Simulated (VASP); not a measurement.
**Cr: relaxation of cell and atoms with PBE**

The system is Cr.

```xyz
1
Lattice="-1.4228 1.4228 1.4228 1.4228 -1.4228 1.4228 1.4228 1.4228 -1.4228" Properties=species:S:1:pos:R:3 pbc="T T T"
Cr    0.0000    0.0000    0.0000
```

```
Program                : VASP 6.6.1
Task                   : relaxation of cell and atoms
Functional             : PBE
Potentials or basis    : VASP PAW PBE potentials, release 64 (Cr_pv)
Cutoff                 : 600 eV
k mesh                 : 19 × 19 × 19
Occupations            : fermi-dirac, width 0.08 eV
Spin                   : collinear spin, ferromagnetic start
Starting moments       : [2.0] μB
Target pressure        : 0.8 GPa
Dipole correction      : no
Further INCAR settings : ALGO = Normal; EDIFF = 1e-06; IBRION = 2; EDIFFG = -0.005; NSW = 60; ISIF = 3
```

```yaml
Relaxed_volume: 11.50 Å³/atom
Relaxed_cell: a = 2.463 Å, b = 2.463 Å, c = 2.463 Å, α = 109.47°, β = 109.47°, γ = 109.47°
Space_group_after_relaxing_to_0.1_Å: Im-3m (No. 229)
Energy_change_on_relaxing_the_run_minimises_the_enthalpy: +0.1 meV/atom
Ionic_steps: 3
Pressure_after_relaxing: 0.8 GPa
Band_gap_on_the_k_mesh: zero (filled and empty bands overlap)
Net_moment: 0.00 μB per cell
Valence_electrons_inside_the_program's_atomic_spheres: Cr 11.07
```

Final structure:
```xyz
1
Lattice="-1.4218 1.4218 1.4218 1.4218 -1.4218 1.4218 1.4218 1.4218 -1.4218" Properties=species:S:1:pos:R:3 pbc="T T T"
Cr    0.0000    0.0000    0.0000
```

Levels at points of the mesh, in eV from the Fermi level:
Spin up:
| k point | band 4 | band 5 | band 6 | band 7 | band 8 | band 9 |
| --- | --- | --- | --- | --- | --- | --- |
| (0.00, 0.00, 0.00) | -7.86 | -0.90 | -0.90 | -0.90 | 1.16 | 1.16 |
Spin down:
| k point | band 3 | band 4 | band 5 | band 6 | band 7 | band 8 | band 9 | band 10 |
| --- | --- | --- | --- | --- | --- | --- | --- | --- |
| (0.00, 0.00, 0.00) | -42.71 | -7.86 | -0.90 | -0.90 | -0.90 | 1.16 | 1.16 | 7.12 |

Wall time 49 s on 1 thread of AMD EPYC 9R45 96-Core Processor (Zen 5), with other jobs on the host, peak memory 0.15 GiB.

Caveat: the cell is relaxed towards a set pressure, so the run minimises the enthalpy, not the energy; an empty level that is flat over the whole mesh can mark a ghost state of the potentials, or a narrow d or f band; the moments typed at the start vanished in this run.
